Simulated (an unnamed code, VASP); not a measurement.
One calculation of HfIn4SiO6, two programs

The input INCAR:

```
PREC = Accurate
ENCUT = 520
EDIFF = 1E-8
ISMEAR = -1
SIGMA = 0.05
LREAL = F
LASPH = T
NELM = 60
ALGO = Normal
ISIF = 2
LWAVE = F
LCHARG = F
GGA = PE
LEFG = T
NBANDS = 63
```

File KPOINTS:

```
Automatic mesh
0
Gamma
  5 5 4
```

File POSCAR:

```
HfIn4SiO6
1.0
    3.2302300000     -5.5776800000     -0.0247000000
    3.2302300000      5.5776800000     -0.0247000000
   -1.4906800000      0.0000000000      6.3203000000
Hf In Si O
1 4 1 6
Direct
    0.1017800000      0.1017800000      0.0091200000
    0.7922200000      0.4820400000      0.0081800000
    0.4820400000      0.7922200000      0.0081800000
    0.5447200000      0.2198300000      0.4839800000
    0.2198300000      0.5447200000      0.4839800000
    0.8543300000      0.8543300000      0.4452300000
    0.8350000000      0.5882200000      0.3810400000
    0.5882200000      0.8350000000      0.3810400000
    0.0289900000      0.0289900000      0.2950000000
    0.9792000000      0.9792000000      0.6955500000
    0.4285200000      0.1451400000      0.0743500000
    0.1451400000      0.4285200000      0.0743500000
```

Contents of input.yaml:

```yaml
crystal:
  lattice:
    - [3.23023, -5.57768, -0.0247]
    - [3.23023, 5.57768, -0.0247]
    - [-1.49068, 0.0, 6.3203]
  atoms:
    - { symbol: Hf, position: [0.10178, 0.10178, 0.00912] }
    - { symbol: In, position: [0.79222, 0.48204, 0.00818] }
    - { symbol: In, position: [0.48204, 0.79222, 0.00818] }
    - { symbol: In, position: [0.54472, 0.21983, 0.48398] }
    - { symbol: In, position: [0.21983, 0.54472, 0.48398] }
    - { symbol: Si, position: [0.85433, 0.85433, 0.44523] }
    - { symbol: O, position: [0.835, 0.58822, 0.38104] }
    - { symbol: O, position: [0.58822, 0.835, 0.38104] }
    - { symbol: O, position: [0.02899, 0.02899, 0.295] }
    - { symbol: O, position: [0.9792, 0.9792, 0.69555] }
    - { symbol: O, position: [0.42852, 0.14514, 0.07435] }
    - { symbol: O, position: [0.14514, 0.42852, 0.07435] }
kpoints:
  mp_grid: { grid: [5, 5, 4] }
scf:
  occupations: { method: fermi_dirac, width: 0.05 }
hamiltonian:
  xc: pbe
  pseudopotentials: { kind: all_electron, datasets: crystal }
output:
  forces: true
  stress: true
  eigenvalues: true
  efg: {}
  elf: true
  volumetric_format: npy
```

Alike in both runs: task electric field gradients; functional PBE; k mesh 5 × 5 × 4; occupations fermi-dirac, width 0.05 eV; no spin polarisation.

|  | VASP | unnamed code |
| --- | --- | --- |
| version | VASP 6.6.1 | unnamed code |
| potentials or method | VASP PAW PBE potentials, release 64 (Hf_pv, In_d, Si, O), cutoff 520 eV | all-electron PAW datasets made for the crystal |

|  | VASP | unnamed code | unnamed code less VASP |
| --- | --- | --- | --- |
| gap on the k mesh at the Fermi level (eV) | 0.63 | 0.64 | +0.013 |
| least direct gap on the mesh (eV) | 0.89 | 0.90 | +0.011 |
| pressure (GPa) | -0.3 | 0.0 | +0.25 |
| traceless stress, the component that is largest in VASP (GPa) | -0.12 | 0.01 | +0.131 |
| rms of the force components (eV/Å) | 0.052 | 0.003 | -0.0494 |
| size of Vzz on the site where it differs most (V/Å²) | 318.7 | 352.1 | +33.45 |

Atom by atom the forces differ by 0.053 eV/Å (rms over components). The unnamed code ran all-electron here, and VASP with PAW potentials.

Neither program's run includes spin-orbit coupling.

How long it took:

- unnamed code: 40 s of wall time on 8 threads of an AMD EPYC 9R45 (Zen 5), started by `dft run input.yaml --threads 8 --pin off --max-ram 24576MiB --backend cpu --events-out ev --progress --plain --runs-dir out`.

Each run was timed once on a shared host, so it is rough. A time includes anything else that the run computed. The unnamed code was a development build.
